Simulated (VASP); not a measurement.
# Cd4Te3O (P-62m) in VASP: single point with PBE

Aim: the single point of Cd4Te3O with PBE.

All numbers are computed with VASP 6.6.1; they aren't measurements. Logs are shortened: lines on timing, memory, paths and dates and some standing lists are left out, and cuts for length are marked.

## Step 1: The cell of the first run

Symmetry: P-62m, No. 189, hexagonal system. Conventional cell: a = 8.310 Å, b = 8.310 Å, c = 4.985 Å, α = 90.00°, β = 90.00°, γ = 120.00°. Within 3.1 Å of Cd (site symmetry m2m) lie 1 O at 2.37 Å and 3 Te at 2.80 to 2.83 Å. Within 3.3 Å of Cd (site symmetry -62m) lie 2 O at 2.49 Å. Te (site symmetry m2m) has 3 Cd at 2.80 to 2.83 Å and 1 O at 3.14 Å within 3.7 Å. Within 3.2 Å of O (site symmetry -62m) lie 5 Cd at 2.37 to 2.49 Å and 3 Te at 3.14 Å.

The cell was generated, and may not be a known phase.

## Step 2: Single point, PBE

INCAR reads:

```
SYSTEM = Cd4Te3O
PREC     = Accurate       ! precision mode
ENCUT    = 600            ! plane-wave cutoff, eV
EDIFF    = 1E-6           ! SCF threshold, eV
ISMEAR   = 0              ! smearing method
SIGMA    = 0.15           ! smearing width, eV
LREAL    = .False.        ! projectors in reciprocal space
LASPH    = .True.         ! aspherical terms in the spheres
NELM     = 120            ! most SCF steps
ALGO     = Normal         ! electronic algorithm
ISIF     = 2              ! what is computed and relaxed
LWAVE    = .False.        ! write WAVECAR
LCHARG   = .False.        ! write CHGCAR
GGA      = PE             ! functional
NBANDS   = 46             ! bands
GGA_COMPAT= .False.
```

KPOINTS reads:

```
Automatic mesh
0
Gamma
  2 2 2
  0 0 0
```

POSCAR reads:

```
Cd4Te3O
1.0
    8.3099615139      0.0000000000      0.0000000000
   -4.1549807569      7.1966377755      0.0000000000
    0.0000000000      0.0000000000      4.9847201372
Cd Te O
4 3 1
Direct
    0.2852914920      0.0000000000      0.5000000000
    0.0000000000      0.2852914920      0.5000000000
    0.7147085080      0.7147085080      0.5000000000
    0.0000000000      0.0000000000      0.0000000000
    0.6223816781      0.0000000000      0.5000000000
    0.0000000000      0.6223816781      0.5000000000
    0.3776183219      0.3776183219      0.5000000000
    0.0000000000      0.0000000000      0.5000000000
```

Potentials or basis: VASP PAW PBE potentials, release 64 (Cd, Te, O).

On the command line:

```bash
> cat potpaw_PBE.64/Cd/POTCAR potpaw_PBE.64/Te/POTCAR potpaw_PBE.64/O/POTCAR > POTCAR
> mpirun -np 1 vasp_std > vasp.out
```

OUTCAR:

```text
SYSTEM = Cd4Te3O
   PREC = Accurate
   ENCUT = 600
   EDIFF = 1E-6
   ISMEAR = 0
   LREAL = .False.
   LASPH = .True.
   NELM = 120
   ISIF = 2
   GGA = PE

 ion  position               nearest neighbor table
   1  0.285  0.000  0.500-   8 2.37   5 2.80   7 2.83   6 2.83   4 3.44   4 3.44
   2  0.000  0.285  0.500-   8 2.37   6 2.80   7 2.83   5 2.83   4 3.44   4 3.44
   3  0.715  0.715  0.500-   8 2.37   7 2.80   5 2.83   6 2.83   4 3.44   4 3.44
   4  0.000  0.000  0.000-   8 2.49   8 2.49   2 3.44   2 3.44   1 3.44   1 3.44   3 3.44   3 3.44

   5  0.622  0.000  0.500-   1 2.80   3 2.83   2 2.83
   6  0.000  0.622  0.500-   2 2.80   3 2.83   1 2.83
   7  0.378  0.378  0.500-   3 2.80   1 2.83   2 2.83
   8  0.000  0.000  0.500-   2 2.37   1 2.37   3 2.37   4 2.49   4 2.49

  LATTYP: Found a hexagonal cell.
 ALAT       =     8.3099615139
 C/A-ratio  =     0.5998487633

  Lattice vectors:

 A1 = (   8.3099615139,   0.0000000000,   0.0000000000)
 A2 = (  -4.1549807569,   7.1966377755,   0.0000000000)
 A3 = (   0.0000000000,   0.0000000000,   4.9847201372)

Analysis of symmetry for initial positions (statically):
=====================================================================
 Subroutine PRICEL returns:
 Original cell was already a primitive cell.

 Routine SETGRP: Setting up the symmetry group for a
 hexagonal supercell.

 Subroutine GETGRP returns: Found 12 space group operations
 (whereof 12 operations were pure point group operations)
 out of a pool of 24 trial point group operations.

The static configuration has the point symmetry D_3h.

Analysis of symmetry for dynamics (positions and initial velocities):
=====================================================================
 Subroutine PRICEL returns:
 Original cell was already a primitive cell.

 Routine SETGRP: Setting up the symmetry group for a
 hexagonal supercell.

 Subroutine GETGRP returns: Found 12 space group operations
 (whereof 12 operations were pure point group operations)
 out of a pool of 24 trial point group operations.

The dynamic configuration has the point symmetry D_3h.

 Subroutine INISYM returns: Found 12 space group operations
 (whereof 12 operations are pure point group operations),
 and found     1 'primitive' translations

----------------------------------------------------------------------------------------

                                     Primitive cell

  volume of cell :     298.1051

  direct lattice vectors                    reciprocal lattice vectors
     8.309961514  0.000000000  0.000000000     0.120337501  0.069476888  0.000000000
    -4.154980757  7.196637776  0.000000000     0.000000000  0.138953777  0.000000000
     0.000000000  0.000000000  4.984720137     0.000000000  0.000000000  0.200613068

  length of vectors
     8.309961514  8.309961514  4.984720137     0.138953777  0.138953777  0.200613068

  position of ions in fractional coordinates (direct lattice)
     0.285291492  0.000000000  0.500000000
     0.000000000  0.285291492  0.500000000
     0.714708508  0.714708508  0.500000000
     0.000000000  0.000000000  0.000000000
     0.622381678  0.000000000  0.500000000
     0.000000000  0.622381678  0.500000000
     0.377618322  0.377618322  0.500000000
     0.000000000  0.000000000  0.500000000

  ion indices of the primitive-cell ions
   primitive index   ion index
                 1           1
                 2           2
                 3           3
                 4           4
                 5           5
                 6           6
                 7           7
                 8           8

----------------------------------------------------------------------------------------

 KPOINTS: Automatic mesh

Automatic generation of k-mesh.
 Grid dimensions read from file:
 generate k-points for:    2    2    2

 Generating k-lattice:

  Cartesian coordinates                     Fractional coordinates (reciprocal lattice)
     0.060168750  0.034738444  0.000000000     0.500000000  0.000000000  0.000000000
     0.000000000  0.069476888  0.000000000     0.000000000  0.500000000  0.000000000
     0.000000000  0.000000000  0.100306534     0.000000000  0.000000000  0.500000000

  Length of vectors
     0.069476888  0.069476888  0.100306534

  Shift w.r.t. Gamma in fractional coordinates (k-lattice)
     0.000000000  0.000000000  0.000000000

 Subroutine IBZKPT returns following result:
 ===========================================

 Found      4 irreducible k-points:

 Following reciprocal coordinates:
            Coordinates               Weight
  0.000000  0.000000  0.000000      1.000000
  0.500000 -0.000000  0.000000      3.000000
  0.000000  0.000000  0.500000      1.000000
  0.500000 -0.000000  0.500000      3.000000
   k-points           NKPTS =      4   k-points in BZ     NKDIM =      4   number of bands    NBANDS=     46
   number of dos      NEDOS =    301   number of ions     NIONS =      8
   total plane-waves  NPLWV = 196000
   dimension x,y,z NGX =    70 NGY =   70 NGZ =   40
   dimension x,y,z NGXF=   140 NGYF=  140 NGZF=   80
   ions per type =               4   3   1
   NGX,Y,Z   is equivalent  to a cutoff of  14.00, 14.00, 13.34 a.u.
   NGXF,Y,Z  is equivalent  to a cutoff of  28.01, 28.01, 26.68 a.u.
 SYSTEM =  Cd4Te3O
   PREC   = accura    normal or accurate (medium, high low for compatibility)
   ISTART =      0    job   : 0-new  1-cont  2-samecut
   ICHARG =      2    charge: 1-file 2-atom 10-const
   ISPIN  =      1    spin polarized calculation?
   LNONCOLLINEAR =      F non collinear calculations
   LSORBIT =      F    spin-orbit coupling
   LASPH  =      T    aspherical Exc in radial PAW
   ENCUT  =  600.0 eV  44.10 Ry    6.64 a.u.  16.60 16.60  9.96*2*pi/ulx,y,z
   NELM   =    120;   NELMIN=  2; NELMDL= -5     # of ELM steps
   EDIFF  = 0.1E-05   stopping-criterion for ELM
   LREAL  =      F    real-space projection
   EDIFFG = 0.1E-04   stopping-criterion for IOM
   NSW    =      0    number of steps for IOM
   IBRION =     -1    ionic relax: 0-MD 1-quasi-New 2-CG
   NFREE  =      0    steps in history (QN), initial steepest desc. (CG)
   ISIF   =      2    stress and relaxation
   ISYM   =      2    0-nonsym 1-usesym 2-fastsym
   POTIM  = 0.5000    time-step for ionic-motion
   TEBEG  =    0.0;   TEEND  =   0.0 temperature during run
   PSTRESS=    0.0 pullay stress
   NELECT =      72.0000    total number of electrons
   NUPDOWN=      -1.0000    fix difference up-down
   EMIN   =  10.00;   EMAX   =-10.00  energy-range for DOS
   EFERMI =   0.00;   METHOD = LEGACY
   ISMEAR =     0;   SIGMA  =   0.15  broadening in eV -4-tet -1-fermi 0-gaus
   EFERMI_NEDOS =   21; number of points for ismear=-14 and -15
   IALGO  =     38    algorithm
   IMIX   =      4    mixing-type and parameters
     AMIX     =   0.40;   BMIX     =  1.00
     AMIX_MAG =   1.60;   BMIX_MAG =  1.00
  volume/ion in A,a.u.               =      37.26       251.46
  Fermi-wavevector in a.u.,A,eV,Ry     =   1.019520  1.926614 14.142188  1.039422
  Thomas-Fermi vector in A             =   2.153039
   LORBIT       =      0    0 simple, 1 ext, 2 COOP (PROOUT), +10 PAW based schemes
   GGA     = PE    functional components
   LHFCALC =     F    Hartree Fock is set to
   AEXX    =    0.0000 exact exchange contribution
   IVDW    =     0    specifies the selected vdW correction
   LEPSILON=     F    determine dielectric tensor
   LRPA    =     F    only Hartree local field effects (RPA)
 non-spin polarized calculation
 Gauss-broadening in eV      SIGMA  =   0.15
  energy-cutoff  :      600.00
  volume of cell :      298.11
 maximum number of plane-waves:      9968
 NGX is ok and might be reduce to    70

 number of electron      71.9999998 magnetization

 Free energy of the ion-electron system (eV)
  ---------------------------------------------------
  ext. energy  EPLUGINS =         0.00000000
  ---------------------------------------------------
  free energy    TOTEN  =       -18.20846245 eV

  energy without entropy =      -18.15482411  energy(sigma->0) =      -18.18164328

 E-fermi :   0.9529     XC(G=0):  -7.6877

 val. band max:        0.6815564409   @ k =   0.0000   0.0000   0.0000
 cond. band min:       0.9558745164   @ k =   0.5000  -0.0000   0.0000
 fundamental gap:      0.2743180755
 Fermi energy:         0.9529082001

 k-point     1 :       0.0000    0.0000    0.0000
  band No.  band energies     occupation
      1     -16.9263      2.00000
      2      -9.8687      2.00000
      3      -9.5610      2.00000
      4      -9.5610      2.00000
      5      -7.7746      2.00000
      6      -7.7746      2.00000
[... 38 lines left out ...]
     45       5.5579      0.00000
     46       6.3667      0.00000

 k-point     2 :       0.5000   -0.0000    0.0000
  band No.  band energies     occupation
      1     -16.9253      2.00000
      2      -9.7543      2.00000
      3      -9.7286      2.00000
      4      -9.6020      2.00000
      5      -7.7493      2.00000
      6      -7.7084      2.00000
[... 38 lines left out ...]
     45       5.4324      0.00000
     46       5.8970      0.00000

 k-point     3 :       0.0000    0.0000    0.5000
  band No.  band energies     occupation
      1     -16.8690      2.00000
      2      -9.8144      2.00000
      3      -9.5188      2.00000
      4      -9.5188      2.00000
      5      -7.8313      2.00000
      6      -7.8313      2.00000
[... 38 lines left out ...]
     45       7.1297      0.00000
     46       7.1384      0.00000

 k-point     4 :       0.5000   -0.0000    0.5000
  band No.  band energies     occupation
      1     -16.8680      2.00000
      2      -9.7095      2.00000
      3      -9.6863      2.00000
      4      -9.5595      2.00000
      5      -7.7994      2.00000
      6      -7.7649      2.00000
[... 38 lines left out ...]
     45       5.7638      0.00000
     46       5.9728      0.00000

------------------------ aborting loop because EDIFF is reached ----------------------------------------

  FORCE on cell =-STRESS in cart. coord.  units (eV):
  Direction    XX          YY          ZZ          XY          YZ          ZX
  --------------------------------------------------------------------------------------
  -------------------------------------------------------------------------------------
  Total       -0.3294404     -0.3294404     -0.5728771     -0.0000000      0.0000000     -0.0000000
  in kB       -1.7705898     -1.7705898     -3.0789496     -0.0000000      0.0000000     -0.0000000
  external PRESSURE =      -2.2067098 kB  Pullay stress =       0.0000000 kB

 VOLUME and BASIS-vectors are now :
 -----------------------------------------------------------------------------
  energy-cutoff  :      600.00
  volume of cell :      298.11
      direct lattice vectors                 reciprocal lattice vectors
     8.309961514  0.000000000  0.000000000     0.120337501  0.069476888  0.000000000
    -4.154980757  7.196637776  0.000000000     0.000000000  0.138953777  0.000000000
     0.000000000  0.000000000  4.984720137     0.000000000  0.000000000  0.200613068

 POSITION                                       TOTAL-FORCE (eV/Angst)
 -----------------------------------------------------------------------------------
      2.37076      0.00000      2.49236        -0.034340     -0.000000     -0.000000
     -1.18538      2.05314      2.49236         0.017170     -0.029739     -0.000000
      2.96960      5.14350      2.49236         0.017170      0.029739     -0.000000
      0.00000      0.00000      0.00000        -0.000000     -0.000000     -0.000000
      5.17197      0.00000      2.49236         0.017719     -0.000000      0.000000
     -2.58598      4.47906      2.49236        -0.008860      0.015345     -0.000000
      1.56900      2.71758      2.49236        -0.008860     -0.015345      0.000000
      0.00000      0.00000      2.49236        -0.000000     -0.000000     -0.000000
 -----------------------------------------------------------------------------------
    total drift:                                0.000003      0.000005     -0.000001

  FREE ENERGIE OF THE ION-ELECTRON SYSTEM (eV)
  ---------------------------------------------------
  free  energy   TOTEN  =       -18.2084624462 eV

  energy  without entropy=      -18.1548241068  energy(sigma->0) =      -18.18164328
```

It took 2.2 min on 1 thread of Intel Xeon 8481C, shared host; peak memory 0.48 GiB.

Results:

* Free energy: -18.2085 eV
* Pressure: -0.2 GPa
* Largest force: 0.034 eV/Å
* Band gap on the k mesh: zero (bands 36 and 37 overlap by 0.37 eV)

Forces in eV/Å, atoms in the order of the input:
```
Cd  -0.034  0.000  0.000
Cd   0.017 -0.030  0.000
Cd   0.017  0.030  0.000
Cd   0.000  0.000  0.000
Te   0.018  0.000  0.000
Te  -0.009  0.015  0.000
Te  -0.009 -0.015  0.000
O    0.000  0.000  0.000
```

Stress tensor (GPa, compression positive):
```
-0.18  0.00  0.00
 0.00 -0.18  0.00
 0.00  0.00 -0.31
```

Caveat: the k points lie up to 0.63 Å⁻¹ apart; semilocal functionals underestimate gaps, and a narrow one can read as zero; spin-orbit coupling is left out, which moves the levels of the heavy elements.

The gap in the log of VASP goes by the Fermi energy; the results here count the filled bands.